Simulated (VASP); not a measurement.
Write the native input for VASP 6.6.1 that does the following.

| Property | Result |
| --- | --- |
| Task | relaxation of cell and atoms |
| Functional | PBE |
| Potentials or basis | VASP PAW PBE potentials, release 64 (Ge_d, Cl) |
| Cutoff | 600 eV |
| k mesh | 12 × 12 × 4 |
| Occupations | gaussian, width 0.1 eV |
| Spin | no spin polarisation |
| Dipole correction | no |
| Further INCAR settings | ALGO = Fast; EDIFF = 1e-06; IBRION = 2; EDIFFG = -0.01; NSW = 100; ISIF = 3 |

The structure of GeCl5 lies in POSCAR:

```
GeCl5
1.0
    4.9226197072      0.0000000000      0.0000000000
   -2.4613098536      4.2631137196      0.0000000000
    0.0000000000      0.0000000000     10.1481347486
Ge Cl
1 5
Direct
    0.0000000000      0.0000000000      0.0000000000
    0.3333333333      0.6666666667      0.0884402408
    0.6666666667      0.3333333333      0.9115597592
    0.5000000000      0.0000000000      0.5000000000
    0.0000000000      0.5000000000      0.5000000000
    0.5000000000      0.5000000000      0.5000000000
```

The cell was generated, and may not be a known phase.

One way to write it, as run:

INCAR

```
SYSTEM = GeCl5
PREC = Accurate
ENCUT = 600
EDIFF = 1E-6
ISMEAR = 0
SIGMA = 0.1
LREAL = .FALSE.
LASPH = .TRUE.
NELM = 60
ALGO = Fast
ISIF = 3
LWAVE = .FALSE.
LCHARG = .FALSE.
GGA = PE
IBRION = 2
NSW = 100
EDIFFG = -0.01
```

KPOINTS

```
Automatic mesh
0
G
  12 12 4
  0 0 0
```

Potentials or basis: VASP PAW PBE potentials, release 64 (Ge_d, Cl).

The run is started by

```console
$ cat potpaw_PBE.64/Ge_d/POTCAR potpaw_PBE.64/Cl/POTCAR > POTCAR
$ mpirun -np 1 vasp_std > vasp.out
```

It gave:

```json
{"Relaxed volume": "35.46 Å³/atom", "Relaxed cell": "a = 4.920 Å, b = 4.920 Å, c = 10.150 Å, α = 90.00°, β = 90.00°, γ = 120.00°", "Space group after relaxing (to 0.1 Å)": "P-3m1 (No. 164)", "Energy gained by relaxing": "0.0 meV/atom", "Ionic steps": "2", "Pressure after relaxing": "0.0 GPa", "Band gap on the k mesh": "zero (an odd number of electrons rules out a gap without spin polarisation)"}
```

Caveat: this functional lacks dispersion, which binds layers or chains, so the pressure and a relaxed spacing across them are unreliable; an odd number of electrons without spin polarisation forces a metal; a magnetic or distorted state may lie lower.

Wall time 16 min on 1 thread of Oxide Virtual Turin-like Processor, with other jobs on the host, peak memory 0.62 GiB.
